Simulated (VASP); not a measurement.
# SiO2 in VASP: settings compared

Aim: see how the results for SiO2 move with the level of theory and the settings. Levels: PBE, LDA, r2SCAN. Tasks: single point.

Program: VASP 6.6.1. These are calculated values, not measurements. Logs are shortened: lines on timing, memory, paths and dates and some standing lists are left out, and cuts for length are marked.

**1. The cell of the first run**

The cell holds a slab with vacuum, 3 atoms: a = 2.599 Å, b = 2.599 Å, c = 28.129 Å, α = 90.00°, β = 90.00°, γ = 120.00°.

**2. Single point, PBE**

File INCAR:

```
SYSTEM = SiO2
PREC     = Accurate       ! precision mode
ENCUT    = 520            ! plane-wave cutoff, eV
EDIFF    = 1E-6           ! SCF threshold, eV
ISMEAR   = -1             ! smearing method
SIGMA    = 0.02           ! smearing width, eV
LREAL    = .False.        ! projectors in reciprocal space
LASPH    = .True.         ! aspherical terms in the spheres
NELM     = 100            ! most SCF steps
ALGO     = Normal         ! electronic algorithm
ISIF     = 2              ! what is computed and relaxed
LWAVE    = .False.        ! write WAVECAR
LCHARG   = .True.         ! write CHGCAR
LDIPOL   = .True.       
IDIPOL   = 3            
DIPOL    = 0.5 0.5 0.320
GGA      = PE             ! functional
LELF     = .True.         ! ELF
LVHAR    = .True.       
LVACPOTAV= .True.       
NBANDS   = 15             ! bands
```

File KPOINTS:

```
Automatic mesh
0
Gamma
  12 12 1
  0 0 0
```

File POSCAR:

```
SiO2
1.0
    2.5989675079      0.0000000000      0.0000000000
   -1.2994837539      2.2507718854      0.0000000000
    0.0000000000      0.0000000000     28.1290830376
Si O
1 2
Direct
    0.3333333333      0.6666666667      0.3199535508
    0.6666666667      0.3333333333      0.3579920144
    0.6666666667      0.3333333333      0.2819150873
```

Potentials or basis: VASP PAW PBE potentials, release 64 (Si, O).

Command:

```console
> cat potpaw_PBE.64/Si/POTCAR potpaw_PBE.64/O/POTCAR > POTCAR
> mpirun -np 1 vasp_std > vasp.out
```

OUTCAR:

```text
SYSTEM = SiO2
   PREC = Accurate
   ENCUT = 520
   EDIFF = 1E-6
   ISMEAR = -1
   LREAL = .False.
   LASPH = .True.
   NELM = 100
   ISIF = 2
   GGA = PE

 ion  position               nearest neighbor table
   1  0.333  0.667  0.320-   3 1.84   3 1.84   3 1.84   2 1.84   2 1.84   2 1.84
   2  0.667  0.333  0.358-   1 1.84   1 1.84   1 1.84
   3  0.667  0.333  0.282-   1 1.84   1 1.84   1 1.84

  LATTYP: Found a hexagonal cell.
 ALAT       =     2.5989675079
 C/A-ratio  =    10.8231761082

  Lattice vectors:

 A1 = (   2.5989675079,   0.0000000000,   0.0000000000)
 A2 = (  -1.2994837539,   2.2507718854,   0.0000000000)
 A3 = (   0.0000000000,   0.0000000000,  28.1290830376)

Analysis of symmetry for initial positions (statically):
=====================================================================
 Subroutine PRICEL returns:
 Original cell was already a primitive cell.

 Routine SETGRP: Setting up the symmetry group for a
 hexagonal supercell.

 Subroutine GETGRP returns: Found 12 space group operations
 (whereof  6 operations were pure point group operations)
 out of a pool of 24 trial point group operations.

The static configuration has the point symmetry C_3v.
 The point group associated with its full space group is D_3h.

Analysis of symmetry for dynamics (positions and initial velocities):
=====================================================================
 Subroutine PRICEL returns:
 Original cell was already a primitive cell.

 Routine SETGRP: Setting up the symmetry group for a
 hexagonal supercell.

 Subroutine GETGRP returns: Found 12 space group operations
 (whereof  6 operations were pure point group operations)
 out of a pool of 24 trial point group operations.

The dynamic configuration has the point symmetry C_3v.
 The point group associated with its full space group is D_3h.

 Subroutine INISYM returns: Found 12 space group operations
 (whereof  6 operations are pure point group operations),
 and found     1 'primitive' translations

----------------------------------------------------------------------------------------

                                     Primitive cell

  volume of cell :     164.5462

  direct lattice vectors                    reciprocal lattice vectors
     2.598967508  0.000000000  0.000000000     0.384768181  0.222146013  0.000000000
    -1.299483754  2.250771885  0.000000000     0.000000000  0.444292026  0.000000000
     0.000000000  0.000000000 28.129083038     0.000000000  0.000000000  0.035550395

  length of vectors
     2.598967508  2.598967508 28.129083038     0.444292026  0.444292026  0.035550395

  position of ions in fractional coordinates (direct lattice)
     0.333333333  0.666666667  0.319953551
     0.666666667  0.333333333  0.357992014
     0.666666667  0.333333333  0.281915087

  ion indices of the primitive-cell ions
   primitive index   ion index
                 1           1
                 2           2
                 3           3

----------------------------------------------------------------------------------------

 KPOINTS: Automatic mesh

Automatic generation of k-mesh.
 Grid dimensions read from file:
 generate k-points for:   12   12    1

 Generating k-lattice:

  Cartesian coordinates                     Fractional coordinates (reciprocal lattice)
     0.032064015  0.018512168  0.000000000     0.083333333 -0.000000000  0.000000000
     0.000000000  0.037024335  0.000000000     0.000000000  0.083333333  0.000000000
     0.000000000  0.000000000  0.035550395     0.000000000  0.000000000  1.000000000

  Length of vectors
     0.037024335  0.037024335  0.035550395

  Shift w.r.t. Gamma in fractional coordinates (k-lattice)
     0.000000000  0.000000000  0.000000000

 Subroutine IBZKPT returns following result:
 ===========================================

 Found     19 irreducible k-points:

 Following reciprocal coordinates:
            Coordinates               Weight
  0.000000  0.000000  0.000000      1.000000
  0.083333  0.000000  0.000000      6.000000
  0.166667  0.000000  0.000000      6.000000
  0.250000  0.000000  0.000000      6.000000
  0.333333 -0.000000  0.000000      6.000000
  0.416667 -0.000000  0.000000      6.000000
[... 11 lines left out ...]
  0.333333  0.250000  0.000000     12.000000
  0.333333  0.333333  0.000000      2.000000
   k-points           NKPTS =     19   k-points in BZ     NKDIM =     19   number of bands    NBANDS=     15
   number of dos      NEDOS =    301   number of ions     NIONS =      3
   total plane-waves  NPLWV =  84000
   dimension x,y,z NGX =    20 NGY =   20 NGZ =  210
   dimension x,y,z NGXF=    40 NGYF=   40 NGZF=  420
   ions per type =               1   2
   NGX,Y,Z   is equivalent  to a cutoff of  12.79, 12.79, 12.41 a.u.
   NGXF,Y,Z  is equivalent  to a cutoff of  25.59, 25.59, 24.82 a.u.
 SYSTEM =  SiO2
   PREC   = accura    normal or accurate (medium, high low for compatibility)
   ISTART =      0    job   : 0-new  1-cont  2-samecut
   ICHARG =      2    charge: 1-file 2-atom 10-const
   ISPIN  =      1    spin polarized calculation?
   LNONCOLLINEAR =      F non collinear calculations
   LSORBIT =      F    spin-orbit coupling
   LASPH  =      T    aspherical Exc in radial PAW
   ENCUT  =  520.0 eV  38.22 Ry    6.18 a.u.   4.83  4.83 52.30*2*pi/ulx,y,z
   NELM   =    100;   NELMIN=  2; NELMDL= -5     # of ELM steps
   EDIFF  = 0.1E-05   stopping-criterion for ELM
   LREAL  =      F    real-space projection
   EDIFFG = 0.1E-04   stopping-criterion for IOM
   NSW    =      0    number of steps for IOM
   IBRION =     -1    ionic relax: 0-MD 1-quasi-New 2-CG
   NFREE  =      0    steps in history (QN), initial steepest desc. (CG)
   ISIF   =      2    stress and relaxation
   ISYM   =      2    0-nonsym 1-usesym 2-fastsym
   POTIM  = 0.5000    time-step for ionic-motion
   TEBEG  =    0.0;   TEEND  =   0.0 temperature during run
   PSTRESS=    0.0 pullay stress
   NELECT =      16.0000    total number of electrons
   NUPDOWN=      -1.0000    fix difference up-down
   EMIN   =  10.00;   EMAX   =-10.00  energy-range for DOS
   EFERMI =   0.00;   METHOD = LEGACY
   ISMEAR =    -1;   SIGMA  =   0.02  broadening in eV -4-tet -1-fermi 0-gaus
   EFERMI_NEDOS =   21; number of points for ismear=-14 and -15
   IALGO  =     38    algorithm
   IMIX   =      4    mixing-type and parameters
     AMIX     =   0.40;   BMIX     =  1.00
     AMIX_MAG =   1.60;   BMIX_MAG =  1.00
  volume/ion in A,a.u.               =      54.85       370.14
  Fermi-wavevector in a.u.,A,eV,Ry     =   0.752810  1.422605  7.710738  0.566723
  Thomas-Fermi vector in A             =   1.850106
   LORBIT       =      0    0 simple, 1 ext, 2 COOP (PROOUT), +10 PAW based schemes
   GGA     = PE    functional components
   LHFCALC =     F    Hartree Fock is set to
   AEXX    =    0.0000 exact exchange contribution
   IVDW    =     0    specifies the selected vdW correction
   LEPSILON=     F    determine dielectric tensor
   LRPA    =     F    only Hartree local field effects (RPA)
 non-spin polarized calculation
  energy-cutoff  :      520.00
  volume of cell :      164.55
 maximum number of plane-waves:      4473
 NGX is ok and might be reduce to    20
   NGX =  9   NGY =  9   NGZ =105

 dipolmoment           0.000000      0.000000     -0.000002 electrons x Angstroem

 number of electron      16.0000009 magnetization

 dipolmoment           0.000000      0.000000      0.000001 electrons x Angstroem

 Free energy of the ion-electron system (eV)
  ---------------------------------------------------
  ext. energy  EPLUGINS =         0.00000000
  ---------------------------------------------------
  free energy    TOTEN  =       -20.46654967 eV

  energy without entropy =      -20.46654967  energy(sigma->0) =      -20.46654967

 E-fermi :  -5.8344     XC(G=0):  -2.2102

 val. band max:       -6.3351699897   @ k =   0.3333   0.3333   0.0000
 cond. band min:      -2.8748160505   @ k =   0.0000   0.0000   0.0000
 fundamental gap:      3.4603539392
 Fermi energy:        -5.8344287869

 k-point     1 :       0.0000    0.0000    0.0000
  band No.  band energies     occupation
      1     -28.3677      2.00000
      2     -24.9726      2.00000
      3     -12.9210      2.00000
      4      -8.5369      2.00000
      5      -8.5369      2.00000
      6      -7.5337      2.00000
      7      -7.0731      2.00000
      8      -7.0731      2.00000
      9      -2.8748      0.00000
     10       1.8862      0.00000
     11       2.0547      0.00000
     12       2.4296      0.00000
     13       2.6440      0.00000
     14       3.1922      0.00000
     15       3.2986      0.00000

 k-point     2 :       0.0833    0.0000    0.0000
  band No.  band energies     occupation
      1     -28.2455      2.00000
      2     -24.8796      2.00000
      3     -12.8396      2.00000
      4      -9.2511      2.00000
      5      -8.6575      2.00000
      6      -7.5373      2.00000
      7      -7.4521      2.00000
      8      -7.1603      2.00000
      9      -2.3661      0.00000
     10       2.1258      0.00000
     11       2.2394      0.00000
     12       2.6309      0.00000
     13       2.8794      0.00000
     14       3.4933      0.00000
     15       3.5080      0.00000
[... 275 lines left out ...]
      3     -15.0915      2.00000
      4     -13.1382      2.00000
      5     -11.7093      2.00000
      6     -10.5564      2.00000
      7     -10.0843      2.00000
      8      -6.3727      2.00000
      9      -0.8548      0.00000
     10       1.7374      0.00000
     11       6.6638      0.00000
     12       7.3556      0.00000
     13       8.8123      0.00000
     14       8.9742      0.00000
     15       9.6051      0.00000

 k-point    19 :       0.3333    0.3333    0.0000
  band No.  band energies     occupation
      1     -25.6266      2.00000
      2     -23.0131      2.00000
      3     -14.4318      2.00000
      4     -14.2221      2.00000
      5     -11.4435      2.00000
      6     -10.6385      2.00000
      7     -10.4830      2.00000
      8      -6.3352      2.00000
      9      -0.7315      0.00000
     10       1.7547      0.00000
     11       7.4023      0.00000
     12       7.6648      0.00000
     13       8.6478      0.00000
     14       9.6349      0.00000
     15      10.4305      0.00000

------------------------ aborting loop because EDIFF is reached ----------------------------------------

  FORCE on cell =-STRESS in cart. coord.  units (eV):
  Direction    XX          YY          ZZ          XY          YZ          ZX
  --------------------------------------------------------------------------------------
  -------------------------------------------------------------------------------------
  Total        1.3036706      1.3036706      1.6072456      0.0000000      0.0000000     -0.0000000
  in kB       12.6937680     12.6937680     15.6496608      0.0000000      0.0000000     -0.0000000
  external PRESSURE =      13.6790656 kB  Pullay stress =       0.0000000 kB

 VOLUME and BASIS-vectors are now :
 -----------------------------------------------------------------------------
  energy-cutoff  :      520.00
  volume of cell :      164.55
      direct lattice vectors                 reciprocal lattice vectors
     2.598967508  0.000000000  0.000000000     0.384768181  0.222146013  0.000000000
    -1.299483754  2.250771885  0.000000000     0.000000000  0.444292026  0.000000000
     0.000000000  0.000000000 28.129083038     0.000000000  0.000000000  0.035550395

 POSITION                                       TOTAL-FORCE (eV/Angst)
 -----------------------------------------------------------------------------------
     -0.00000      1.50051      9.00000        -0.000000     -0.000000     -0.000000
      1.29948      0.75026     10.06999         0.000000      0.000000      0.777124
      1.29948      0.75026      7.93001         0.000000      0.000000     -0.777124
 -----------------------------------------------------------------------------------
    total drift:                               -0.000001      0.000001     -0.000013

  FREE ENERGIE OF THE ION-ELECTRON SYSTEM (eV)
  ---------------------------------------------------
  free  energy   TOTEN  =       -20.4665496677 eV

  energy  without entropy=      -20.4665496677  energy(sigma->0) =      -20.46654967

 vacuum level on the upper side and lower side of the slab         2.343         2.343
```

Wall time 83 s (1 thread of Intel Xeon Platinum 8259CL at 2.50GHz (Skylake/Cascade Lake), shared host); peak memory 0.28 GiB.

What came out:

```
Free energy            : -20.4665 eV
Largest force          : 0.777 eV/Å
Band gap on the k mesh : 3.46 eV (least direct gap 4.12 eV)
```

Forces on the atoms (eV/Å):
```
Si   0.000  0.000  0.000
O    0.000  0.000  0.777
O    0.000  0.000 -0.777
```

Levels at points of the mesh, in eV from the valence-band top:
| k point | band 4 | band 5 | band 6 | band 7 | band 8 | band 9 | band 10 | band 11 | band 12 | band 13 |
| --- | --- | --- | --- | --- | --- | --- | --- | --- | --- | --- |
| (0.00, 0.00, 0.00) | -2.20 | -2.20 | -1.20 | -0.74 | -0.74 | 3.46 | 8.22 | 8.39 | 8.76 | 8.98 |
| (0.50, 0.00, 0.00) | -6.11 | -4.46 | -3.71 | -1.90 | -0.13 | 3.99 | 6.93 | 11.57 | 13.12 | 14.74 |

**3. Single point, LDA**

File INCAR:

```
PREC     = Accurate       # precision mode
ENCUT    = 520            # plane-wave cutoff, eV
EDIFF    = 1E-6           # SCF threshold, eV
ISMEAR   = 0              # smearing method
SIGMA    = 0.01           # smearing width, eV
LREAL    = False          # projectors in reciprocal space
LASPH    = True           # aspherical terms in the spheres
NELM     = 80             # most SCF steps
ALGO     = Normal         # electronic algorithm
ISIF     = 2              # what is computed and relaxed
LWAVE    = False          # write WAVECAR
LCHARG   = False          # write CHGCAR
LDIPOL   = True         
IDIPOL   = 3            
DIPOL    = 0.5 0.5 0.320
NBANDS   = 15             # bands
```

File KPOINTS:

```
Automatic mesh
0
Gamma
  12 12 1
```

POSCAR is that of step 2.

Potentials or basis: VASP PAW LDA potentials, release 64 (Si, O).

Command:

```console
> cat potpaw_LDA.64/Si/POTCAR potpaw_LDA.64/O/POTCAR > POTCAR
> mpirun -np 1 vasp_std > vasp.out
```

It took 1.7 min on 1 thread of Intel Xeon Platinum 8259CL at 2.50GHz (Skylake/Cascade Lake), shared host; peak memory 0.23 GiB.

The run converged. Its results:

```yaml
Free_energy: -22.8926 eV
Largest_force: 0.110 eV/Å
Band_gap_on_the_k_mesh: 3.40 eV (least direct gap 4.00 eV)
```

Forces on the atoms (eV/Å):
```
Si   0.000  0.000  0.000
O    0.000  0.000  0.110
O    0.000  0.000 -0.110
```

Levels at points of the mesh, in eV from the valence-band top:
```tsv
k point	band 5	band 6	band 7	band 8	band 9	band 10	band 11	band 12
(0.00, 0.00, 0.00)	-2.24	-1.23	-0.76	-0.76	3.40	8.43	8.73	9.10
(0.50, 0.00, 0.00)	-4.40	-3.76	-1.94	-0.14	3.86	6.74	11.32	12.89
```

**4. Single point, r2SCAN**

POSCAR is that of step 3.

File INCAR.step1:

```
PREC = Accurate ; ENCUT = 520
ISMEAR = 0 ; SIGMA = 0.01
LREAL = False ; LASPH = True
NELM = 100 ; LDIPOL = True
IDIPOL = 3 ; DIPOL = 0.5 0.5 0.320
NBANDS = 15 ; GGA = PE
ALGO = Normal ; EDIFF = 1E-4
LWAVE = True ; LCHARG = False
```

File INCAR.step2:

```
PREC = Accurate ; ENCUT = 520
EDIFF = 1E-6 ; ISMEAR = 0
SIGMA = 0.01 ; LREAL = False
LASPH = True ; NELM = 100
ALGO = Normal ; ISIF = 2
LWAVE = False ; LCHARG = False
LDIPOL = True ; IDIPOL = 3
DIPOL = 0.5 0.5 0.320 ; METAGGA = R2SCAN
LMIXTAU = True ; NBANDS = 15
ISTART = 1
```

File KPOINTS:

```
regular mesh
0
Gamma
  12 12 1
```

Potentials or basis: VASP PAW PBE potentials, release 64 (Si, O).

Command:

```console
> cat potpaw_PBE.64/Si/POTCAR potpaw_PBE.64/O/POTCAR > POTCAR
> cp INCAR.step1 INCAR
> mpirun -np 1 vasp_std > vasp.out
> cp INCAR.step2 INCAR
> mpirun -np 1 vasp_std > vasp.out
```

Wall time 9.1 min (1 thread of Intel Xeon Platinum 8259CL at 2.50GHz (Skylake/Cascade Lake), shared host); peak memory 0.31 GiB.

Results (log left out):

- Free energy: -26.2336 eV
- Largest force: 0.046 eV/Å
- Band gap on the k mesh: 4.22 eV (least direct gap 4.89 eV)

Forces on the atoms (eV/Å):
```
Si   0.000  0.000  0.000
O    0.000  0.000  0.046
O    0.000  0.000 -0.046
```

Levels at points of the mesh, in eV from the valence-band top:
| k point | band 4 | band 5 | band 6 | band 7 | band 8 | band 9 | band 10 | band 11 | band 12 | band 13 |
| --- | --- | --- | --- | --- | --- | --- | --- | --- | --- | --- |
| (0.00, 0.00, 0.00) | -2.24 | -2.24 | -1.21 | -0.70 | -0.70 | 4.22 | 9.13 | 9.14 | 9.43 | 9.65 |
| (0.50, 0.00, 0.00) | -6.19 | -4.62 | -3.79 | -1.91 | -0.14 | 4.76 | 7.85 | 12.63 | 14.22 | 15.86 |

Caveat: the PAW data sets were made with another functional, which shifts forces and pressure a little.

**5. Overview**

| level | potentials or basis | smearing | gap on the mesh (eV) | largest force (eV/Å) |
| --- | --- | --- | --- | --- |
| PBE | VASP PAW PBE potentials, release 64 (Si, O) | fermi-dirac 0.02 eV | 3.46 | 0.78 |
| LDA | VASP PAW LDA potentials, release 64 (Si, O) | gaussian 0.01 eV | 3.40 | 0.11 |
| r2SCAN | VASP PAW PBE potentials, release 64 (Si, O) | gaussian 0.01 eV | 4.22 | 0.05 |

Alike in all rows: task single point; no spin polarisation; cell as given; k mesh 12 × 12 × 1; cutoff (eV) 520.

Caveats: the PAW data sets were made with another functional, which shifts forces and pressure a little (at least some runs).

Total energies depend on the potentials used, so only differences within one code and one set of settings carry meaning.
